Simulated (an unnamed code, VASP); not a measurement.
Au: VASP beside the unnamed code

INCAR

```
ALGO = Fast
EDIFF = 1E-7
EDIFFG = -0.001
ENCUT = 600
IBRION = 2
ISIF = 3
ISMEAR = -1
LASPH = True
LCHARG = False
LREAL = False
LWAVE = False
NELM = 60
NSW = 80
PREC = Accurate
SIGMA = 0.15
```

KPOINTS

```
k-points
0
Gamma
  18 18 10
```

POSCAR

```
Au
1.0
    2.8384290237      0.0000000000      0.0000000000
   -1.4192145118      2.4581516413      0.0000000000
    0.0000000000      0.0000000000      4.7543419473
Au
2
Direct
    0.3333333333      0.6666666667      0.7500000000
    0.6666666667      0.3333333333      0.2500000000
```

Input for the unnamed code:

```yaml
crystal:
  lattice:
    - [2.8384290237, 0.0, 0.0]
    - [-1.4192145118, 2.4581516413, 0.0]
    - [0.0, 0.0, 4.7543419473]
  atoms:
    - { symbol: Au, position: [0.3333333333, 0.6666666667, 0.75] }
    - { symbol: Au, position: [0.6666666667, 0.3333333333, 0.25] }
basis:
  ecutwfc: 420
kpoints:
  mp_grid: { grid: [18, 18, 10] }
hamiltonian:
  xc: lda
scf:
  occupations: { method: fermi_dirac, width: 0.15 }
output:
  forces: true
  stress: true
  eigenvalues: true
relax:
  adjacent_minimum: "off"
  f_tol: 0.001
  max_steps: 60
  cell: { stress_tol: 0.01 }
```

Alike in both runs: task relaxation of cell and atoms; functional LDA; k mesh 18 × 18 × 10; occupations fermi-dirac, width 0.15 eV; no spin polarisation.

|  | VASP | unnamed code |
| --- | --- | --- |
| version | VASP 6.6.1 | unnamed code |
| potentials or method | VASP PAW LDA potentials, release 64 (Au) | scalar-relativistic, plane waves, PAW |
| plane-wave cutoff (eV) | 600 | 420 |
| valence electrons in the cell | 22 | 38 |

VASP gave:

| Property | Result |
| --- | --- |
| gap on the k mesh at the Fermi level, each at its own relaxed structure (eV) | none |
| relaxed volume (Å³/atom) | 16.65 |
| relaxed length of the cell vector where the two differ most in proportion (Å) | 2.841 |

Question: Which values does the unnamed code return?

Answer: gap on the k mesh at the Fermi level, each at its own relaxed structure (eV): none; relaxed volume (Å³/atom): 16.60; relaxed length of the cell vector where the two differ most in proportion (Å): 2.837.

LDA's correlation is that of Perdew and Zunger in VASP and of Perdew and Wang (1992) in the unnamed code. A gap of «none» marks a metal or a gap that the smearing closes. VASP's potentials hold 22 valence electrons a cell and the unnamed code's 38, so a difference there can come from the potentials and not from the codes.

Neither program's run includes spin-orbit coupling.

Run times:

|  | VASP | unnamed code |
| --- | --- | --- |
| wall time | not given | 46 s |
| run on | 1 core | 1 thread |
| processor | Intel Xeon Platinum 8488C (Sapphire Rapids) | Arm Neoverse V1 |
| launch command | `mpirun -np 1 vasp_std > vasp.out` | `dft run input.yaml --threads 1 --pin off --max-ram 3072MiB --backend cpu --events-out ev --progress --plain --runs-dir out` |

Each run was timed once on a shared host, so it is rough. The unnamed code's time covers its whole relaxation, of 6 steps. The unnamed code was a development build.
